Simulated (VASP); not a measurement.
# CdBi2O6 (P321) in VASP: electric field gradients with PBE

Aim: the electric field gradients of CdBi2O6 with PBE.

All numbers are computed with VASP 6.6.1; they aren't measurements. Logs are shortened: lines on timing, memory, paths and dates and some standing lists are left out, and cuts for length are marked.

## Step 1: The cell of the first run

The structure is trigonal, space group P321 (No. 150). Conventional cell: a = 9.364 Å, b = 9.364 Å, c = 4.952 Å, α = 90.00°, β = 90.00°, γ = 120.00°. Within 2.9 Å of Cd (site symmetry 2) lie 6 O at 2.18 to 2.52 Å and 2 Bi at 2.49 Å. Bi (site symmetry 32) has 6 O at 1.99 Å within 2.6 Å. Within 2.9 Å of Bi (site symmetry 3) lie 6 O at 2.15 to 2.19 Å. Within 2.8 Å of Bi (site symmetry 2) lie 6 O at 2.09 to 2.39 Å and 2 Cd at 2.49 Å. Within 3.2 Å of O (site symmetry 1) lie 2 Bi at 1.99 to 2.24 Å and 1 Cd at 2.52 Å and 10 O at 2.64 to 3.15 Å. Within 3.2 Å of O (site symmetry 1) lie 2 Bi at 2.15 to 2.39 Å and 1 Cd at 2.18 Å and 9 O at 2.79 to 3.15 Å. O (site symmetry 1) has 2 Bi at 2.09 to 2.19 Å and 1 Cd at 2.32 Å and 1 O at 2.79 Å within 2.8 Å.

## Step 2: Electric field gradients, PBE

Input file INCAR:

```
ALGO = Normal
EDIFF = 1E-8
ENCUT = 520
GGA = PE
ISIF = 2
ISMEAR = -1
LASPH = True
LCHARG = False
LEFG = True
LREAL = Auto
LWAVE = False
NBANDS = 136
NELM = 100
PREC = Accurate
SIGMA = 0.02
```

Input file KPOINTS:

```
k-points
0
Gamma
  3 3 5
```

Input file POSCAR:

```
CdBi2O6
1.0
    9.3641000000      0.0000000000      0.0000000000
   -4.6820500000      8.1095484836      0.0000000000
    0.0000000000      0.0000000000      4.9523000000
Cd Bi O
3 6 18
Direct
    0.6361000000      0.0000000000      0.0000000000
    0.0000000000      0.6361000000      0.0000000000
    0.3639000000      0.3639000000      0.0000000000
    0.0000000000      0.0000000000      0.0000000000
    0.3333333333      0.6666666667      0.5060000000
    0.6666666667      0.3333333333      0.4940000000
    0.3333330000      0.3333330000      0.5000000000
    0.6666670000      0.0000000000      0.5000000000
    0.0000000000      0.6666670000      0.5000000000
    0.0860000000      0.8980000000      0.7410000000
    0.1020000000      0.1880000000      0.7410000000
    0.8120000000      0.9140000000      0.7410000000
    0.8980000000      0.0860000000      0.2590000000
    0.1880000000      0.1020000000      0.2590000000
    0.9140000000      0.8120000000      0.2590000000
    0.4690000000      0.5850000000      0.7510000000
    0.4150000000      0.8840000000      0.7510000000
    0.1160000000      0.5310000000      0.7510000000
    0.5850000000      0.4690000000      0.2490000000
    0.8840000000      0.4150000000      0.2490000000
    0.5310000000      0.1160000000      0.2490000000
    0.2220000000      0.7890000000      0.2850000000
    0.2110000000      0.4330000000      0.2850000000
    0.5670000000      0.7780000000      0.2850000000
    0.7890000000      0.2220000000      0.7150000000
    0.4330000000      0.2110000000      0.7150000000
    0.7780000000      0.5670000000      0.7150000000
```

Potentials or basis: VASP PAW PBE potentials, release 64 (Cd, Bi_d, O).

The run is started by

```sh
$ cat potpaw_PBE.64/Cd/POTCAR potpaw_PBE.64/Bi_d/POTCAR potpaw_PBE.64/O/POTCAR > POTCAR
$ mpirun -np 1 vasp_std > vasp.out
```

OUTCAR:

```text
EDIFF = 1E-8
   ENCUT = 520
   GGA = PE
   ISIF = 2
   ISMEAR = -1
   LASPH = True
   LREAL = Auto
   NELM = 100
   PREC = Accurate

 ion  position               nearest neighbor table
   1  0.636  0.000  0.000-  17 2.18  21 2.18  24 2.32  25 2.32   8 2.49   8 2.49  12 2.52  13 2.52
                             4 3.41
   2  0.000  0.636  0.000-  18 2.18  20 2.18  27 2.32  22 2.32   9 2.49   9 2.49  15 2.52  10 2.52
                             4 3.41
   3  0.364  0.364  0.000-  19 2.18  16 2.18  23 2.32  26 2.32   7 2.49   7 2.49  11 2.52  14 2.52
                             4 3.41
   4  0.000  0.000  0.000-  13 1.99  12 1.99  10 1.99  14 1.99  11 1.99  15 1.99   1 3.41   2 3.41
                             3 3.41
   5  0.333  0.667  0.506-  17 2.15  18 2.15  16 2.15  22 2.19  23 2.19  24 2.19   9 3.12   8 3.12
                             7 3.12
   6  0.667  0.333  0.494-  20 2.15  21 2.15  19 2.15  25 2.19  26 2.19  27 2.19   8 3.12   9 3.12
                             7 3.12
   7  0.333  0.333  0.500-  23 2.09  26 2.09  11 2.24  14 2.24  19 2.39  16 2.39   3 2.49   3 2.49
                             6 3.12   5 3.12
   8  0.667  0.000  0.500-  24 2.09  25 2.09  12 2.24  13 2.24  17 2.39  21 2.39   1 2.49   1 2.49
                             6 3.12   5 3.12
   9  0.000  0.667  0.500-  27 2.09  22 2.09  15 2.24  10 2.24  18 2.39  20 2.39   2 2.49   2 2.49
[... 5 lines left out ...]
  14  0.188  0.102  0.259-   4 1.99   7 2.24   3 2.52
  15  0.914  0.812  0.259-   4 1.99   9 2.24   2 2.52
[... 10 lines left out ...]
  26  0.433  0.211  0.715-   7 2.09   6 2.19   3 2.32
  27  0.778  0.567  0.715-   9 2.09   6 2.19   2 2.32

  LATTYP: Found a hexagonal cell.
 ALAT       =     9.3641000000
 C/A-ratio  =     0.5288602215

  Lattice vectors:

 A1 = (   9.3641000000,   0.0000000000,   0.0000000000)
 A2 = (  -4.6820500000,   8.1095484836,   0.0000000000)
 A3 = (   0.0000000000,   0.0000000000,   4.9523000000)

Analysis of symmetry for initial positions (statically):
=====================================================================
 Subroutine PRICEL returns:
 Original cell was already a primitive cell.

 Routine SETGRP: Setting up the symmetry group for a
 hexagonal supercell.

 Subroutine GETGRP returns: Found  6 space group operations
 (whereof  6 operations were pure point group operations)
 out of a pool of 24 trial point group operations.

The static configuration has the point symmetry D_3 .

Analysis of symmetry for dynamics (positions and initial velocities):
=====================================================================
 Subroutine PRICEL returns:
 Original cell was already a primitive cell.

 Routine SETGRP: Setting up the symmetry group for a
 hexagonal supercell.

 Subroutine GETGRP returns: Found  6 space group operations
 (whereof  6 operations were pure point group operations)
 out of a pool of 24 trial point group operations.

The dynamic configuration has the point symmetry D_3 .

 Subroutine INISYM returns: Found  6 space group operations
 (whereof  6 operations are pure point group operations),
 and found     1 'primitive' translations

----------------------------------------------------------------------------------------

                                     Primitive cell

  volume of cell :     376.0708

  direct lattice vectors                    reciprocal lattice vectors
     9.364100000  0.000000000  0.000000000     0.106790829  0.061655714  0.000000000
    -4.682050000  8.109548484  0.000000000     0.000000000  0.123311428  0.000000000
     0.000000000  0.000000000  4.952300000     0.000000000  0.000000000  0.201926378

  length of vectors
     9.364100000  9.364100000  4.952300000     0.123311428  0.123311428  0.201926378

  position of ions in fractional coordinates (direct lattice)
     0.636100000  0.000000000  0.000000000
     0.000000000  0.636100000  0.000000000
     0.363900000  0.363900000  0.000000000
     0.000000000  0.000000000  0.000000000
[... 116 lines left out ...]
   NFREE  =      0    steps in history (QN), initial steepest desc. (CG)
   ISIF   =      2    stress and relaxation
   ISYM   =      2    0-nonsym 1-usesym 2-fastsym
   POTIM  = 0.5000    time-step for ionic-motion
   TEBEG  =    0.0;   TEEND  =   0.0 temperature during run
   PSTRESS=    0.0 pullay stress
   NELECT =     234.0000    total number of electrons
   NUPDOWN=      -1.0000    fix difference up-down
   EMIN   =  10.00;   EMAX   =-10.00  energy-range for DOS
   EFERMI =   0.00;   METHOD = LEGACY
   ISMEAR =    -1;   SIGMA  =   0.02  broadening in eV -4-tet -1-fermi 0-gaus
   EFERMI_NEDOS =   21; number of points for ismear=-14 and -15
   IALGO  =     38    algorithm
   IMIX   =      4    mixing-type and parameters
     AMIX     =   0.40;   BMIX     =  1.00
     AMIX_MAG =   1.60;   BMIX_MAG =  1.00
  volume/ion in A,a.u.               =      13.93        93.99
  Fermi-wavevector in a.u.,A,eV,Ry     =   1.397624  2.641126 26.576964  1.953352
  Thomas-Fermi vector in A             =   2.520862
   LORBIT       =      0    0 simple, 1 ext, 2 COOP (PROOUT), +10 PAW based schemes
   GGA     = PE    functional components
   LHFCALC =     F    Hartree Fock is set to
   AEXX    =    0.0000 exact exchange contribution
   IVDW    =     0    specifies the selected vdW correction
   LEPSILON=     F    determine dielectric tensor
   LRPA    =     F    only Hartree local field effects (RPA)
 non-spin polarized calculation
  energy-cutoff  :      520.00
  volume of cell :      376.07
 maximum number of plane-waves:     10155
 NGX is ok and might be reduce to    70
   NGX = 35   NGY = 35   NGZ = 19

 number of electron     234.0000006 magnetization

 Free energy of the ion-electron system (eV)
  ---------------------------------------------------
  ext. energy  EPLUGINS =         0.00000000
  ---------------------------------------------------
  free energy    TOTEN  =      -117.73022907 eV

  energy without entropy =     -117.72652450  energy(sigma->0) =     -117.72837678

 E-fermi :   3.8402     XC(G=0): -10.5836

 val. band max:        3.8044755884   @ k =   0.0000   0.0000   0.2000
 cond. band min:       3.9642341278   @ k =   0.0000   0.0000   0.2000
 fundamental gap:      0.1597585394
 Fermi energy:         3.8401780552

 k-point     1 :       0.0000    0.0000    0.0000
  band No.  band energies     occupation
      1     -19.8189      2.00000
      2     -19.8189      2.00000
      3     -19.7505      2.00000
      4     -19.6191      2.00000
      5     -19.6191      2.00000
      6     -19.6125      2.00000
[... 1441 lines left out ...]
    128       9.0705      0.00000
    129       9.2797      0.00000
 [bands above 129 left out]

------------------------ aborting loop because EDIFF is reached ----------------------------------------

  FORCE on cell =-STRESS in cart. coord.  units (eV):
  Direction    XX          YY          ZZ          XY          YZ          ZX
  --------------------------------------------------------------------------------------
  -------------------------------------------------------------------------------------
  Total       14.7718984     14.7718984     91.0499151      0.0000000      0.0000000      0.0000000
  in kB       62.9328256     62.9328256    387.9006117      0.0000000      0.0000000      0.0000000
  external PRESSURE =     171.2554209 kB  Pullay stress =       0.0000000 kB

 VOLUME and BASIS-vectors are now :
 -----------------------------------------------------------------------------
  energy-cutoff  :      520.00
  volume of cell :      376.07
      direct lattice vectors                 reciprocal lattice vectors
     9.364100000  0.000000000  0.000000000     0.106790829  0.061655714  0.000000000
    -4.682050000  8.109548484  0.000000000     0.000000000  0.123311428  0.000000000
     0.000000000  0.000000000  4.952300000     0.000000000  0.000000000  0.201926378

 POSITION                                       TOTAL-FORCE (eV/Angst)
 -----------------------------------------------------------------------------------
      5.95650      0.00000      0.00000        -0.086083     -0.000000      0.000000
     -2.97825      5.15848      0.00000         0.043042     -0.074550      0.000000
      1.70380      2.95106      0.00000         0.043042      0.074550      0.000000
      0.00000      0.00000      0.00000         0.000000     -0.000000      0.000000
     -0.00000      5.40637      2.50586         0.000000     -0.000000      0.698801
      4.68205      2.70318      2.44644        -0.000000     -0.000000     -0.698801
[... 19 lines left out ...]
      3.06674      1.71111      3.54089         0.849038      0.757896     -0.001873
      4.63055      4.59811      3.54089         0.231838     -1.114237     -0.001873
 -----------------------------------------------------------------------------------
    total drift:                                0.000001      0.000001     -0.000000

  FREE ENERGIE OF THE ION-ELECTRON SYSTEM (eV)
  ---------------------------------------------------
  free  energy   TOTEN  =      -117.7302290703 eV

  energy  without entropy=     -117.7265244982  energy(sigma->0) =     -117.72837678

 Electric field gradients (V/A^2)
---------------------------------------------------------------------
 ion       V_xx      V_yy      V_zz      V_xy      V_xz      V_yz
---------------------------------------------------------------------
   1      27.468    38.783   -66.251     0.001    -0.000   -22.907
   2      35.953    30.297   -66.251     4.900    19.838    11.454
   3      35.953    30.297   -66.250    -4.899   -19.838    11.454
   4      77.478    77.476  -154.953    -0.001    -0.000     0.000
   5     -48.715   -48.715    97.429     0.000    -0.000    -0.000
   6     -48.715   -48.714    97.429     0.000     0.000     0.000
[... 19 lines left out ...]
  26      70.932   -32.742   -38.190   -18.835     3.153   -71.092
  27       9.488    28.701   -38.189    54.308   -63.144    32.816
---------------------------------------------------------------------

 Electric field gradients after diagonalization (V/A^2)
 (convention: |V_zz| > |V_xx| > |V_yy|)
----------------------------------------------------------------------
 ion       V_xx      V_yy      V_zz     asymmetry (V_yy - V_xx)/ V_zz
----------------------------------------------------------------------
   1      43.561    27.468   -71.029       0.227
   2      43.561    27.468   -71.029       0.227
   3      43.560    27.468   -71.029       0.227
   4      77.478    77.475  -154.953       0.000
   5     -48.715   -48.714    97.429       0.000
   6     -48.715   -48.714    97.429       0.000
[... 19 lines left out ...]
  26      77.501    29.769  -107.270       0.445
  27      77.499    29.770  -107.269       0.445
----------------------------------------------------------------------

           NMR quadrupolar parameters

 Cq : quadrupolar parameter    Cq=e*Q*V_zz/h
 eta: asymmetry parameters     (V_yy - V_xx)/ V_zz
 Q  : nuclear electric quadrupole moment in mb (millibarn)
----------------------------------------------------------------------
 ion       Cq(MHz)       eta       Q (mb)
----------------------------------------------------------------------
   1      -0.172       0.227       1.000
   2      -0.172       0.227       1.000
   3      -0.172       0.227       1.000
   4      -0.375       0.000       1.000
   5       0.236       0.000       1.000
   6       0.236       0.000       1.000
[... 19 lines left out ...]
  26      -0.259       0.445       1.000
  27      -0.259       0.445       1.000
----------------------------------------------------------------------
```

Wall time 34 min (1 thread of AMD EPYC 7R13 (Zen 3), shared host); peak memory 0.64 GiB.

What came out:

```yaml
Free_energy: -117.7302 eV
Pressure: 17.1 GPa
Largest_force: 3.844 eV/Å
Band_gap_on_the_k_mesh: zero (bands 117 and 118 overlap by 0.01 eV)
Largest_electric_field_gradient_by_atom: Cd -71.0; Bi -155.0, +97.4, -329.6 (each value once); O +139.6, -115.7, -107.3 (each value once) V/Å²
```

Forces in eV/Å, atoms in the order of the input:
```
Cd  -0.086  0.000  0.000
Cd   0.043 -0.075  0.000
Cd   0.043  0.075  0.000
Bi   0.000  0.000  0.000
Bi   0.000  0.000  0.699
Bi   0.000  0.000 -0.699
Bi  -1.922 -3.329  0.000
Bi   3.844  0.000  0.000
Bi  -1.922  3.329  0.000
O    2.432 -2.625 -1.076
O    1.057  3.419 -1.076
O   -3.489 -0.794 -1.076
O   -3.489  0.794  1.076
O    2.432  2.625  1.076
O    1.057 -3.419  1.076
O   -0.700 -1.033 -1.176
O    1.245 -0.090 -1.176
O   -0.544  1.123 -1.176
O   -0.544 -1.123  1.176
O   -0.700  1.033  1.176
O    1.245  0.090  1.176
O    0.849 -0.758  0.002
O    0.232  1.114  0.002
O   -1.081 -0.356  0.002
O   -1.081  0.356 -0.002
O    0.849  0.758 -0.002
O    0.232 -1.114 -0.002
```

Stress tensor (GPa, compression positive):
```
 6.29  0.00  0.00
 0.00  6.29  0.00
 0.00  0.00 38.79
```

Levels at points of the mesh, in eV from the Fermi level:
| k point | band 113 | band 114 | band 115 | band 116 | band 117 | band 118 | band 119 | band 120 | band 121 | band 122 |
| --- | --- | --- | --- | --- | --- | --- | --- | --- | --- | --- |
| (0.00, 0.00, 0.00) | -0.68 | -0.48 | -0.30 | -0.16 | -0.04 | -0.04 | 0.71 | 0.71 | 0.95 | 1.32 |

Electric field gradients, principal values (V/Å²):
```
atom    least    middle  greatest (by size)
1 Cd   27.468    43.561             -71.029
2 Cd   27.468    43.561             -71.029
3 Cd   27.468    43.560             -71.029
4 Bi   77.475    77.478            -154.953
5 Bi  -48.714   -48.715              97.429
6 Bi  -48.714   -48.715              97.429
7 Bi   34.910   294.643            -329.553
8 Bi   34.909   294.644            -329.553
9 Bi   34.909   294.644            -329.553
10 O  -36.935  -102.646             139.582
11 O  -36.933  -102.647             139.580
12 O  -36.933  -102.650             139.582
13 O  -36.935  -102.646             139.582
14 O  -36.933  -102.647             139.580
15 O  -36.933  -102.650             139.582
16 O   39.851    75.851            -115.701
17 O   39.853    75.847            -115.700
18 O   39.851    75.851            -115.702
19 O   39.851    75.851            -115.701
20 O   39.853    75.847            -115.700
21 O   39.851    75.851            -115.702
22 O   29.770    77.500            -107.270
23 O   29.769    77.501            -107.270
24 O   29.770    77.499            -107.269
25 O   29.770    77.500            -107.270
26 O   29.769    77.501            -107.270
27 O   29.770    77.499            -107.269
```

Caveat: the stress differs along the axes, from 6 to 39 GPa; without QUAD_EFG the Cq values of the log hold for a quadrupole moment of 1 mb, not for the nuclei; spin-orbit coupling is left out, which moves the levels of the heavy elements; forces of over 1 eV/Å act on the atoms, so gaps and moduli don't describe the material at rest.

The gap in the log of VASP goes by the Fermi energy; the results here count the filled bands.